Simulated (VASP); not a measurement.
# ZnO in VASP: single point with PBE

Aim: the single point of ZnO with PBE.

Program: VASP 6.6.1. These are calculated values, not measurements. Logs are shortened: lines on timing, memory, paths and dates and some standing lists are left out, and cuts for length are marked.

**1. The cell of the first run**

The cell holds a slab with vacuum, 2 atoms: a = 3.190 Å, b = 3.190 Å, c = 28.000 Å, α = 90.00°, β = 90.00°, γ = 120.00°.

**2. Single point, PBE**

INCAR

```
SYSTEM = ZnO
ALGO     = Normal         ! electronic algorithm
DIPOL    = 0.5 0.5 0.500
EDIFF    = 1E-6           ! SCF threshold, eV
ENCUT    = 520            ! plane-wave cutoff, eV
GGA      = PE             ! functional
GGA_COMPAT= .False.      
IDIPOL   = 3            
ISIF     = 2              ! what is computed and relaxed
ISMEAR   = 0              ! smearing method
LASPH    = .True.         ! aspherical terms in the spheres
LCHARG   = .False.        ! write CHGCAR
LDIPOL   = .True.       
LREAL    = .False.        ! projectors in reciprocal space
LWAVE    = .False.        ! write WAVECAR
NBANDS   = 16             ! bands
NELM     = 120            ! most SCF steps
NELMDL   = -8           
PREC     = Accurate       ! precision mode
SIGMA    = 0.1            ! smearing width, eV
```

KPOINTS

```
k-points
0
Gamma
  6 6 1
  0 0 0
```

POSCAR

```
ZnO
1.0
    3.1904657967      0.0000000000      0.0000000000
   -1.5952328984      2.7630244299      0.0000000000
    0.0000000000      0.0000000000     28.0000000000
Zn O
1 1
Direct
    0.3333333333      0.6666666667      0.5067142857
    0.6666666667      0.3333333333      0.4932857143
```

Potentials or basis: VASP PAW PBE potentials, release 64 (Zn, O).

On the command line:

```console
$ cat potpaw_PBE.64/Zn/POTCAR potpaw_PBE.64/O/POTCAR > POTCAR
$ mpirun -np 1 vasp_std > vasp.out
```

OUTCAR:

```text
SYSTEM = ZnO
   EDIFF = 1E-6
   ENCUT = 520
   GGA = PE
   ISIF = 2
   ISMEAR = 0
   LASPH = .True.
   LREAL = .False.
   NELM = 120
   NELMDL = -8
   PREC = Accurate

 ion  position               nearest neighbor table
   1  0.333  0.667  0.507-   2 1.88   2 1.88   2 1.88
   2  0.667  0.333  0.493-   1 1.88   1 1.88   1 1.88

  LATTYP: Found a hexagonal cell.
 ALAT       =     3.1904657967
 C/A-ratio  =     8.7761479935

  Lattice vectors:

 A1 = (   3.1904657967,   0.0000000000,   0.0000000000)
 A2 = (  -1.5952328984,   2.7630244299,   0.0000000000)
 A3 = (   0.0000000000,   0.0000000000,  28.0000000000)

Analysis of symmetry for initial positions (statically):
=====================================================================
 Subroutine PRICEL returns:
 Original cell was already a primitive cell.

 Routine SETGRP: Setting up the symmetry group for a
 hexagonal supercell.

 Subroutine GETGRP returns: Found  6 space group operations
 (whereof  6 operations were pure point group operations)
 out of a pool of 24 trial point group operations.

The static configuration has the point symmetry C_3v.

Analysis of symmetry for dynamics (positions and initial velocities):
=====================================================================
 Subroutine PRICEL returns:
 Original cell was already a primitive cell.

 Routine SETGRP: Setting up the symmetry group for a
 hexagonal supercell.

 Subroutine GETGRP returns: Found  6 space group operations
 (whereof  6 operations were pure point group operations)
 out of a pool of 24 trial point group operations.

The dynamic configuration has the point symmetry C_3v.

 Subroutine INISYM returns: Found  6 space group operations
 (whereof  6 operations are pure point group operations),
 and found     1 'primitive' translations

----------------------------------------------------------------------------------------

                                     Primitive cell

  volume of cell :     246.8294

  direct lattice vectors                    reciprocal lattice vectors
     3.190465797  0.000000000  0.000000000     0.313433857  0.180961122  0.000000000
    -1.595232898  2.763024430  0.000000000     0.000000000  0.361922243  0.000000000
     0.000000000  0.000000000 28.000000000     0.000000000  0.000000000  0.035714286

  length of vectors
     3.190465797  3.190465797 28.000000000     0.361922243  0.361922243  0.035714286

  position of ions in fractional coordinates (direct lattice)
     0.333333333  0.666666667  0.506714286
     0.666666667  0.333333333  0.493285714

  ion indices of the primitive-cell ions
   primitive index   ion index
                 1           1
                 2           2

----------------------------------------------------------------------------------------

 KPOINTS: k-points

Automatic generation of k-mesh.
 Grid dimensions read from file:
 generate k-points for:    6    6    1

 Generating k-lattice:

  Cartesian coordinates                     Fractional coordinates (reciprocal lattice)
     0.052238976  0.030160187  0.000000000     0.166666667  0.000000000  0.000000000
     0.000000000  0.060320374  0.000000000     0.000000000  0.166666667  0.000000000
     0.000000000  0.000000000  0.035714286     0.000000000  0.000000000  1.000000000

  Length of vectors
     0.060320374  0.060320374  0.035714286

  Shift w.r.t. Gamma in fractional coordinates (k-lattice)
     0.000000000  0.000000000  0.000000000

 Subroutine IBZKPT returns following result:
 ===========================================

 Found      7 irreducible k-points:

 Following reciprocal coordinates:
            Coordinates               Weight
  0.000000  0.000000  0.000000      1.000000
  0.166667  0.000000  0.000000      6.000000
  0.333333  0.000000  0.000000      6.000000
  0.500000  0.000000  0.000000      3.000000
  0.166667  0.166667  0.000000      6.000000
  0.333333  0.166667  0.000000     12.000000
  0.333333  0.333333  0.000000      2.000000
   k-points           NKPTS =      7   k-points in BZ     NKDIM =      7   number of bands    NBANDS=     16
   number of dos      NEDOS =    301   number of ions     NIONS =      2
   total plane-waves  NPLWV = 120960
   dimension x,y,z NGX =    24 NGY =   24 NGZ =  210
   dimension x,y,z NGXF=    48 NGYF=   48 NGZF=  420
   ions per type =               1   1
   NGX,Y,Z   is equivalent  to a cutoff of  12.51, 12.51, 12.47 a.u.
   NGXF,Y,Z  is equivalent  to a cutoff of  25.01, 25.01, 24.94 a.u.
 SYSTEM =  ZnO
   PREC   = accura    normal or accurate (medium, high low for compatibility)
   ISTART =      0    job   : 0-new  1-cont  2-samecut
   ICHARG =      2    charge: 1-file 2-atom 10-const
   ISPIN  =      1    spin polarized calculation?
   LNONCOLLINEAR =      F non collinear calculations
   LSORBIT =      F    spin-orbit coupling
   LASPH  =      T    aspherical Exc in radial PAW
   ENCUT  =  520.0 eV  38.22 Ry    6.18 a.u.   5.93  5.93 52.06*2*pi/ulx,y,z
   NELM   =    120;   NELMIN=  2; NELMDL= -8     # of ELM steps
   EDIFF  = 0.1E-05   stopping-criterion for ELM
   LREAL  =      F    real-space projection
   EDIFFG = 0.1E-04   stopping-criterion for IOM
   NSW    =      0    number of steps for IOM
   IBRION =     -1    ionic relax: 0-MD 1-quasi-New 2-CG
   NFREE  =      0    steps in history (QN), initial steepest desc. (CG)
   ISIF   =      2    stress and relaxation
   ISYM   =      2    0-nonsym 1-usesym 2-fastsym
   POTIM  = 0.5000    time-step for ionic-motion
   TEBEG  =    0.0;   TEEND  =   0.0 temperature during run
   PSTRESS=    0.0 pullay stress
   NELECT =      18.0000    total number of electrons
   NUPDOWN=      -1.0000    fix difference up-down
   EMIN   =  10.00;   EMAX   =-10.00  energy-range for DOS
   EFERMI =   0.00;   METHOD = LEGACY
   ISMEAR =     0;   SIGMA  =   0.10  broadening in eV -4-tet -1-fermi 0-gaus
   EFERMI_NEDOS =   21; number of points for ismear=-14 and -15
   IALGO  =     38    algorithm
   IMIX   =      4    mixing-type and parameters
     AMIX     =   0.40;   BMIX     =  1.00
     AMIX_MAG =   1.60;   BMIX_MAG =  1.00
  volume/ion in A,a.u.               =     123.41       832.84
  Fermi-wavevector in a.u.,A,eV,Ry     =   0.683964  1.292505  6.364901  0.467807
  Thomas-Fermi vector in A             =   1.763480
   LORBIT       =      0    0 simple, 1 ext, 2 COOP (PROOUT), +10 PAW based schemes
   GGA     = PE    functional components
   LHFCALC =     F    Hartree Fock is set to
   AEXX    =    0.0000 exact exchange contribution
   IVDW    =     0    specifies the selected vdW correction
   LEPSILON=     F    determine dielectric tensor
   LRPA    =     F    only Hartree local field effects (RPA)
 non-spin polarized calculation
 Gauss-broadening in eV      SIGMA  =   0.10
  energy-cutoff  :      520.00
  volume of cell :      246.83
 maximum number of plane-waves:      6686
 NGX is ok and might be reduce to    24
   NGX = 11   NGY = 11   NGZ =105

 dipolmoment           0.000000      0.000000      0.000000 electrons x Angstroem

 number of electron      17.9999995 magnetization

 dipolmoment           0.000000      0.000000     -0.112425 electrons x Angstroem

 Free energy of the ion-electron system (eV)
  ---------------------------------------------------
  ext. energy  EPLUGINS =         0.00000000
  ---------------------------------------------------
  free energy    TOTEN  =        -8.24091341 eV

  energy without entropy =       -8.24091341  energy(sigma->0) =       -8.24091341

 E-fermi :  -4.1071     XC(G=0):  -1.5174

 val. band max:       -4.5524212945   @ k =   0.0000   0.0000   0.0000
 cond. band min:      -3.1499468175   @ k =   0.0000   0.0000   0.0000
 fundamental gap:      1.4024744771
 Fermi energy:        -4.1070914946

 k-point     1 :       0.0000    0.0000    0.0000
  band No.  band energies     occupation
      1     -22.3047      2.00000
      2     -10.8287      2.00000
      3     -10.8287      2.00000
      4      -9.7284      2.00000
      5      -9.4385      2.00000
      6      -9.4385      2.00000
[... 8 lines left out ...]
     15       1.8593      0.00000
     16       2.0042      0.00000

 k-point     2 :       0.1667    0.0000    0.0000
  band No.  band energies     occupation
      1     -22.1753      2.00000
      2     -10.8837      2.00000
      3     -10.6634      2.00000
      4      -9.7584      2.00000
      5      -9.4837      2.00000
      6      -9.4422      2.00000
[... 8 lines left out ...]
     15       2.4450      0.00000
     16       2.5185      0.00000

 k-point     3 :       0.3333    0.0000    0.0000
  band No.  band energies     occupation
      1     -21.9073      2.00000
      2     -10.8315      2.00000
      3     -10.2907      2.00000
      4      -9.8482      2.00000
      5      -9.4200      2.00000
      6      -9.4180      2.00000
[... 8 lines left out ...]
     15       3.9642      0.00000
     16       4.0835      0.00000

 k-point     4 :       0.5000    0.0000    0.0000
  band No.  band energies     occupation
      1     -21.7685      2.00000
      2     -10.6900      2.00000
      3     -10.0898      2.00000
      4      -9.7865      2.00000
      5      -9.3590      2.00000
      6      -9.2741      2.00000
[... 8 lines left out ...]
     15       4.7865      0.00000
     16       4.8575      0.00000

 k-point     5 :       0.1667    0.1667    0.0000
  band No.  band energies     occupation
      1     -21.9762      2.00000
      2     -10.8366      2.00000
      3     -10.4143      2.00000
      4      -9.8317      2.00000
      5      -9.4563      2.00000
      6      -9.4276      2.00000
[... 8 lines left out ...]
     15       3.5501      0.00000
     16       3.5847      0.00000

 k-point     6 :       0.3333    0.1667    0.0000
  band No.  band energies     occupation
      1     -21.7716      2.00000
      2     -10.5604      2.00000
      3     -10.1513      2.00000
      4      -9.8398      2.00000
      5      -9.4172      2.00000
      6      -9.2300      2.00000
[... 8 lines left out ...]
     15       4.7115      0.00000
     16       5.5757      0.00000

 k-point     7 :       0.3333    0.3333    0.0000
  band No.  band energies     occupation
      1     -21.7049      2.00000
      2     -10.1925      2.00000
      3     -10.0917      2.00000
      4      -9.9234      2.00000
      5      -9.4294      2.00000
      6      -8.7754      2.00000
[... 8 lines left out ...]
     15       5.9929      0.00000
     16       6.1536      0.00000

------------------------ aborting loop because EDIFF is reached ----------------------------------------

 vacuum level on the upper side and lower side of the slab       (xc-potential included)        -1.138         1.126

  FORCE on cell =-STRESS in cart. coord.  units (eV):
  Direction    XX          YY          ZZ          XY          YZ          ZX
  --------------------------------------------------------------------------------------
  -------------------------------------------------------------------------------------
  Total        1.6111308      1.6111308     -0.3709721     -0.0000000      0.0000000     -0.0000000
  in kB       10.4579012     10.4579012     -2.4079917     -0.0000000      0.0000000     -0.0000000
  external PRESSURE =       6.1692702 kB  Pullay stress =       0.0000000 kB

 VOLUME and BASIS-vectors are now :
 -----------------------------------------------------------------------------
  energy-cutoff  :      520.00
  volume of cell :      246.83
      direct lattice vectors                 reciprocal lattice vectors
     3.190465797  0.000000000  0.000000000     0.313433857  0.180961122  0.000000000
    -1.595232898  2.763024430  0.000000000     0.000000000  0.361922243  0.000000000
     0.000000000  0.000000000 28.000000000     0.000000000  0.000000000  0.035714286

 POSITION                                       TOTAL-FORCE (eV/Angst)
 -----------------------------------------------------------------------------------
     -0.00000      1.84202     14.18800         0.000000     -0.000000     -0.939619
      1.59523      0.92101     13.81200        -0.000000      0.000000      0.939619
 -----------------------------------------------------------------------------------
    total drift:                                0.000001     -0.000000      0.001200

  FREE ENERGIE OF THE ION-ELECTRON SYSTEM (eV)
  ---------------------------------------------------
  free  energy   TOTEN  =        -8.2409134067 eV

  energy  without entropy=       -8.2409134067  energy(sigma->0) =       -8.24091341

 vacuum level on the upper side and lower side of the slab        -0.544         1.764
```

Wall time 65 s (1 thread of Intel Xeon 8481C, shared host); peak memory 0.34 GiB.

Results:

```
Free energy            : -8.2409 eV
Largest force          : 0.940 eV/Å
Band gap on the k mesh : 1.40 eV
```

Forces on the atoms (eV/Å):
```
Zn   0.000  0.000 -0.940
O    0.000  0.000  0.940
```
